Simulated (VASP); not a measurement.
# Si16Ni16H (a cell with a defect) in VASP: single point with PBE

Aim: the single point of Si16Ni16H (a cell with a defect) with PBE.

Program: VASP 6.6.1. These are calculated values, not measurements. Logs are shortened: lines on timing, memory, paths and dates and some standing lists are left out, and cuts for length are marked.

### 1 The cell of the first run

The cell holds a defect, 33 atoms: a = 8.324 Å, b = 8.324 Å, c = 8.324 Å, α = 103.76°, β = 131.83°, γ = 95.47°.

### 2 Single point, PBE

INCAR reads:

```
PREC     = Accurate       # precision mode
ENCUT    = 520            # plane-wave cutoff, eV
EDIFF    = 1E-6           # SCF threshold, eV
ISMEAR   = 1              # smearing method
SIGMA    = 0.1            # smearing width, eV
LREAL    = Auto         
LASPH    = True           # aspherical terms in the spheres
NELM     = 80             # most SCF steps
ALGO     = Normal         # electronic algorithm
ISIF     = 2              # what is computed and relaxed
LWAVE    = False          # write WAVECAR
LCHARG   = False          # write CHGCAR
GGA      = PE             # functional
NBANDS   = 134            # bands
```

KPOINTS reads:

```
Automatic mesh
0
Gamma
  3 2 3
```

POSCAR reads:

```
Si16Ni16H
1.0
   -5.1384090900      3.3970616900      5.5985037400
    5.1384090900     -3.3970616900      5.5985037400
    5.1384090900      3.3970616900     -5.5985037400
Si Ni H
16 16 1
Direct
    0.1629000133      0.2024267518      0.7891435779
    0.1544555759      0.6905051825      0.2861195309
    0.6643808797      0.2034421342      0.2888090120
    0.6634076827      0.7025844242      0.7886108456
    0.3276413587      0.2951938816      0.2158940847
    0.3271203709      0.7947484677      0.7174647441
    0.8301597546      0.2953889808      0.7183352765
    0.8275058875      0.7945908086      0.2182475308
    0.3318177649      0.1335385633      0.5523930960
    0.3285308736      0.6175651365      0.0395752644
    0.8265006389      0.1144392869      0.0384117027
    0.8263376768      0.6155774998      0.5399906444
    0.1622893674      0.3830248841      0.4668783139
    0.1618434395      0.8796363376      0.9624021755
    0.6661814181      0.3830354590      0.9708785902
    0.6672589780      0.8794728326      0.4677451623
    0.4638252103      0.0966096329      0.8816468226
    0.4627272416      0.5969318585      0.3817477134
    0.9649195720      0.0963589189      0.3825274858
    0.9653585337      0.5973059498      0.8846079347
    0.0245685027      0.3946909888      0.1206434413
    0.0273607732      0.9003646255      0.6235003393
    0.5284979487      0.4021313346      0.6244571992
    0.5272689803      0.9016444413      0.1248716649
    0.0273124382      0.4093597315      0.6333760853
    0.0273691408      0.9076631782      0.1327591373
    0.5266033904      0.4093860301      0.1327488094
    0.5256506009      0.9077616267      0.6306904378
    0.4653954340      0.0916948766      0.3762267897
    0.4649494032      0.5892165974      0.8738505461
    0.9634457785      0.0866933238      0.8730846823
    0.9620682293      0.5869488363      0.3748288768
    0.3168035130      0.9292965200      0.3626107193
```

Potentials or basis: VASP PAW PBE potentials, release 64 (Si, Ni, H).

The run is started by

```
> cat potpaw_PBE.64/Si/POTCAR potpaw_PBE.64/Ni/POTCAR potpaw_PBE.64/H/POTCAR > POTCAR
> mpirun -np 1 vasp_std > vasp.out
```

OUTCAR:

```text
PREC = Accurate
   ENCUT = 520
   EDIFF = 1E-6
   ISMEAR = 1
   LREAL = Auto
   LASPH = True
   NELM = 80
   ISIF = 2
   GGA = PE

 ion  position               nearest neighbor table
   1  0.163  0.202  0.789-  22 2.29  25 2.32  27 2.33  31 2.39  19 2.41  17 2.41   7 2.66   5 2.66
                             9 3.08
   2  0.154  0.691  0.286-  33 1.98  21 2.24  32 2.34  26 2.38  28 2.39  20 2.40  18 2.40   6 2.67
                             8 2.67
   3  0.664  0.203  0.289-  24 2.29  27 2.32  25 2.33  29 2.40  17 2.41  19 2.41   5 2.68   7 2.68
                            12 3.15
   4  0.663  0.703  0.789-  23 2.27  28 2.32  26 2.33  30 2.39  18 2.41  20 2.41   6 2.68   8 2.69
                            12 3.14  11 3.14
   5  0.328  0.295  0.216-  18 2.28  29 2.32  31 2.33  27 2.38  21 2.39  23 2.42   1 2.66   3 2.68
[... 40 lines left out ...]
                            32 2.69  30 2.71
  26  0.027  0.908  0.133-  33 1.76  14 2.31   4 2.33   2 2.38   8 2.40  11 2.41   9 2.51  20 2.64
                            19 2.67  31 2.71  29 2.71
  27  0.527  0.409  0.133-  15 2.28   3 2.32   1 2.33   5 2.38  12 2.41  10 2.41  18 2.67  17 2.67
                            32 2.68  30 2.71
  28  0.526  0.908  0.631-  33 1.76  16 2.31   4 2.32   2 2.39   6 2.40  11 2.41   9 2.51  18 2.65
                            17 2.67  31 2.70  29 2.71
  29  0.465  0.092  0.376-  33 1.67   5 2.32   7 2.32   9 2.35   3 2.40  14 2.45  16 2.45  23 2.64
                            24 2.68  26 2.71  28 2.71
  30  0.465  0.589  0.874-  10 2.29   6 2.32   8 2.32   4 2.39  13 2.41  15 2.41  23 2.66  24 2.67
                            25 2.71  27 2.71
  31  0.963  0.087  0.873-  11 2.29   7 2.33   5 2.33   1 2.39  16 2.40  14 2.40  21 2.63  22 2.67
                            28 2.70  26 2.71
  32  0.962  0.587  0.375-  12 2.28   8 2.33   6 2.34   2 2.34  15 2.39  13 2.39  22 2.65  27 2.68
                            25 2.69  21 2.71
  33  0.317  0.929  0.363-  29 1.67  26 1.76  28 1.76   9 1.95   2 1.98

  LATTYP: Found a body centered orthorhombic cell.
 ALAT       =     6.7941233800
 B/A-ratio  =     1.5126039969
 C/A-ratio  =     1.6480430004

  Lattice vectors:

 A1 = (   5.1384090900,   3.3970616900,   5.5985037400)
 A2 = (  -5.1384090900,  -3.3970616900,   5.5985037400)
 A3 = (   5.1384090900,  -3.3970616900,  -5.5985037400)

Analysis of symmetry for initial positions (statically):
=====================================================================
 Subroutine PRICEL returns:
 Original cell was already a primitive cell.

 Routine SETGRP: Setting up the symmetry group for a
 body centered orthorhombic supercell.

 Subroutine GETGRP returns: Found  1 space group operations
 (whereof  1 operations were pure point group operations)
 out of a pool of  8 trial point group operations.

The static configuration has the point symmetry C_1 .

Analysis of symmetry for dynamics (positions and initial velocities):
=====================================================================
 Subroutine PRICEL returns:
 Original cell was already a primitive cell.

 Routine SETGRP: Setting up the symmetry group for a
 body centered orthorhombic supercell.

 Subroutine GETGRP returns: Found  1 space group operations
 (whereof  1 operations were pure point group operations)
 out of a pool of  8 trial point group operations.

The dynamic configuration has the point symmetry C_1 .

 Subroutine INISYM returns: Found  1 space group operations
 (whereof  1 operations are pure point group operations),
 and found     1 'primitive' translations

----------------------------------------------------------------------------------------

                                     Primitive cell

  volume of cell :     390.8986

  direct lattice vectors                    reciprocal lattice vectors
    -5.138409090  3.397061690  5.598503740     0.000000000  0.147186023  0.089309577
     5.138409090 -3.397061690  5.598503740     0.097306382  0.000000000  0.089309577
     5.138409090  3.397061690 -5.598503740     0.097306382  0.147186023  0.000000000

  length of vectors
     8.323852487  8.323852487  8.323852487     0.172162498  0.132078509  0.176443355

  position of ions in fractional coordinates (direct lattice)
     0.162900013  0.202426752  0.789143578
     0.154455576  0.690505182  0.286119531
     0.664380880  0.203442134  0.288809012
     0.663407683  0.702584424  0.788610846
     0.327641359  0.295193882  0.215894085
     0.327120371  0.794748468  0.717464744
[... 25 lines left out ...]
     0.962068229  0.586948836  0.374828877
[... 73 lines left out ...]
|                                                                             |
|     Results are often still useful ...                                      |
|                                                                             |
 -----------------------------------------------------------------------------

 WARNING: IBZKPT: internal override: KBLOWUP is changed to .FALSE.
      ... skipping the blow-up phase ...

 Subroutine IBZKPT returns following result:
 ===========================================

 Found     10 irreducible k-points:

 Following reciprocal coordinates:
            Coordinates               Weight
  0.000000  0.000000  0.000000      1.000000
  0.333333 -0.000000  0.000000      2.000000
 -0.000000  0.500000  0.000000      1.000000
  0.333333  0.500000  0.000000      2.000000
  0.000000 -0.000000  0.333333      2.000000
  0.333333 -0.000000  0.333333      2.000000
 -0.333333  0.000000  0.333333      2.000000
  0.000000  0.500000  0.333333      2.000000
  0.333333  0.500000  0.333333      2.000000
 -0.333333  0.500000  0.333333      2.000000
   k-points           NKPTS =     10   k-points in BZ     NKDIM =     10   number of bands    NBANDS=    134
   number of dos      NEDOS =    301   number of ions     NIONS =     33
   total plane-waves  NPLWV = 262144
   dimension x,y,z NGX =    64 NGY =   64 NGZ =   64
   dimension x,y,z NGXF=   128 NGYF=  128 NGZF=  128
   ions per type =              16  16   1
   NGX,Y,Z   is equivalent  to a cutoff of  12.78, 12.78, 12.78 a.u.
   NGXF,Y,Z  is equivalent  to a cutoff of  25.56, 25.56, 25.56 a.u.
 SYSTEM =  unknown system
   PREC   = accura    normal or accurate (medium, high low for compatibility)
   ISTART =      0    job   : 0-new  1-cont  2-samecut
   ICHARG =      2    charge: 1-file 2-atom 10-const
   ISPIN  =      1    spin polarized calculation?
   LNONCOLLINEAR =      F non collinear calculations
   LSORBIT =      F    spin-orbit coupling
   LASPH  =      T    aspherical Exc in radial PAW
   ENCUT  =  520.0 eV  38.22 Ry    6.18 a.u.  15.48 15.48 15.48*2*pi/ulx,y,z
   NELM   =     80;   NELMIN=  2; NELMDL= -5     # of ELM steps
   EDIFF  = 0.1E-05   stopping-criterion for ELM
   LREAL  =      T    real-space projection
   EDIFFG = 0.1E-04   stopping-criterion for IOM
   NSW    =      0    number of steps for IOM
   IBRION =     -1    ionic relax: 0-MD 1-quasi-New 2-CG
   NFREE  =      0    steps in history (QN), initial steepest desc. (CG)
   ISIF   =      2    stress and relaxation
   ISYM   =      2    0-nonsym 1-usesym 2-fastsym
   POTIM  = 0.5000    time-step for ionic-motion
   TEBEG  =    0.0;   TEEND  =   0.0 temperature during run
   PSTRESS=    0.0 pullay stress
   NELECT =     225.0000    total number of electrons
   NUPDOWN=      -1.0000    fix difference up-down
   EMIN   =  10.00;   EMAX   =-10.00  energy-range for DOS
   EFERMI =   0.00;   METHOD = LEGACY
   ISMEAR =     1;   SIGMA  =   0.10  broadening in eV -4-tet -1-fermi 0-gaus
   EFERMI_NEDOS =   21; number of points for ismear=-14 and -15
   IALGO  =     38    algorithm
   IMIX   =      4    mixing-type and parameters
     AMIX     =   0.40;   BMIX     =  1.00
     AMIX_MAG =   1.60;   BMIX_MAG =  1.00
  volume/ion in A,a.u.               =      11.85        79.94
  Fermi-wavevector in a.u.,A,eV,Ry     =   1.361803  2.573435 25.232108  1.854508
  Thomas-Fermi vector in A             =   2.488348
   LORBIT       =      0    0 simple, 1 ext, 2 COOP (PROOUT), +10 PAW based schemes
   GGA     = PE    functional components
   LHFCALC =     F    Hartree Fock is set to
   AEXX    =    0.0000 exact exchange contribution
   IVDW    =     0    specifies the selected vdW correction
   LEPSILON=     F    determine dielectric tensor
   LRPA    =     F    only Hartree local field effects (RPA)
 non-spin polarized calculation
 Methfessel and Paxton  Order N= 1 SIGMA  =   0.10
  energy-cutoff  :      520.00
  volume of cell :      390.90
 maximum number of plane-waves:     10544
 NGX is ok and might be reduce to    64
   NGX = 31   NGY = 31   NGZ = 31

 number of electron     225.0000051 magnetization

 Free energy of the ion-electron system (eV)
  ---------------------------------------------------
  ext. energy  EPLUGINS =         0.00000000
  ---------------------------------------------------
  free energy    TOTEN  =      -192.65609641 eV

  energy without entropy =     -192.64920231  energy(sigma->0) =     -192.65379837

 E-fermi :  10.5266     XC(G=0): -12.1969

 val. band max:       10.5239877345   @ k =   0.0000   0.0000   0.0000
 cond. band min:      10.5295259635   @ k =   0.3333   0.5000   0.3333
 fundamental gap:      0.0055382290
 Fermi energy:        10.5266164079

 k-point     1 :       0.0000    0.0000    0.0000
  band No.  band energies     occupation
      1      -2.7093      2.00000
      2      -0.7684      2.00000
      3      -0.7464      2.00000
      4      -0.0899      2.00000
      5       0.5990      2.00000
      6       0.7537      2.00000
[... 1259 lines left out ...]
    123      12.5797      0.00000
    124      12.7098      0.00000
 [bands above 124 left out]

------------------------ aborting loop because EDIFF is reached ----------------------------------------

  FORCE on cell =-STRESS in cart. coord.  units (eV):
  Direction    XX          YY          ZZ          XY          YZ          ZX
  --------------------------------------------------------------------------------------
  -------------------------------------------------------------------------------------
  Total        5.8899549      3.0266942      1.7801662     -0.4387315     -0.4763154      1.0283511
  in kB       24.1411792     12.4055224      7.2963734     -1.7982303     -1.9522755      4.2149063
  external PRESSURE =      14.6143583 kB  Pullay stress =       0.0000000 kB

 VOLUME and BASIS-vectors are now :
 -----------------------------------------------------------------------------
  energy-cutoff  :      520.00
  volume of cell :      390.90
      direct lattice vectors                 reciprocal lattice vectors
    -5.138409090  3.397061690  5.598503740     0.000000000  0.147186023  0.089309577
     5.138409090 -3.397061690  5.598503740     0.097306382  0.000000000  0.089309577
     5.138409090  3.397061690 -5.598503740     0.097306382  0.147186023  0.000000000

 POSITION                                       TOTAL-FORCE (eV/Angst)
 -----------------------------------------------------------------------------------
      4.25805      2.54649     -2.37274        -0.000130     -0.002528     -0.006074
      4.22464     -0.84903      3.12867        -0.003079     -0.004527      0.003471
     -0.88447      2.54694      3.24161         0.001852      0.000890     -0.004040
      4.25351      2.54587      3.23247         0.006245      0.000220      0.012945
      0.94262      0.84363      2.27826         0.006494      0.000750     -0.002537
      6.08949      0.84871      2.26406        -0.011481     -0.000832     -0.006587
[... 25 lines left out ...]
     -0.00149      2.54762      6.57370        -0.007535     -0.001496     -0.007083
      5.01048     -0.84887      4.94622         0.012159     -0.000686     -0.007751
 -----------------------------------------------------------------------------------
    total drift:                               -0.002373      0.000906      0.005981

  FREE ENERGIE OF THE ION-ELECTRON SYSTEM (eV)
  ---------------------------------------------------
  free  energy   TOTEN  =      -192.6560964059 eV

  energy  without entropy=     -192.6492023090  energy(sigma->0) =     -192.65379837
```

It took 43 min on 1 thread of Intel Xeon Platinum 8259CL at 2.50GHz (Skylake/Cascade Lake), shared host; peak memory 0.77 GiB.

What came out:

* Free energy: -192.6561 eV
* Pressure: 1.5 GPa
* Largest force: 0.032 eV/Å
* Band gap on the k mesh: zero (an odd number of electrons rules out a gap without spin polarisation)

Forces on the atoms (eV/Å):
```
Si   0.000 -0.003 -0.006
Si  -0.003 -0.005  0.003
Si   0.002  0.001 -0.004
Si   0.006  0.000  0.013
Si   0.006  0.001 -0.003
Si  -0.011 -0.001 -0.007
Si   0.008  0.000 -0.001
Si  -0.011  0.004 -0.005
Si  -0.014 -0.002  0.012
Si   0.006  0.001 -0.009
Si  -0.009  0.003  0.003
Si   0.001  0.004 -0.006
Si  -0.003 -0.002  0.002
Si   0.007  0.012 -0.006
Si  -0.003 -0.001  0.002
Si   0.005 -0.012 -0.002
Ni   0.018  0.005 -0.009
Ni   0.012 -0.001  0.010
Ni   0.016 -0.006 -0.007
Ni   0.010 -0.005  0.012
Ni  -0.014  0.003 -0.012
Ni  -0.013  0.001  0.014
Ni  -0.003  0.002 -0.010
Ni  -0.022  0.002  0.005
Ni   0.012  0.001  0.004
Ni   0.010  0.000 -0.004
Ni   0.012  0.002  0.007
Ni   0.008  0.003 -0.003
Ni  -0.015 -0.002  0.028
Ni  -0.008 -0.002 -0.009
Ni  -0.014 -0.001  0.004
Ni  -0.008 -0.001 -0.007
H    0.012 -0.001 -0.008
```

Stress tensor (GPa, compression positive):
```
 2.41 -0.18  0.42
-0.18  1.24 -0.20
 0.42 -0.20  0.73
```

Caveat: the k points lie up to 0.41 Å⁻¹ apart, too coarse for converged energies and pressures of a metal; an odd number of electrons without spin polarisation forces a metal; a magnetic or distorted state may lie lower.
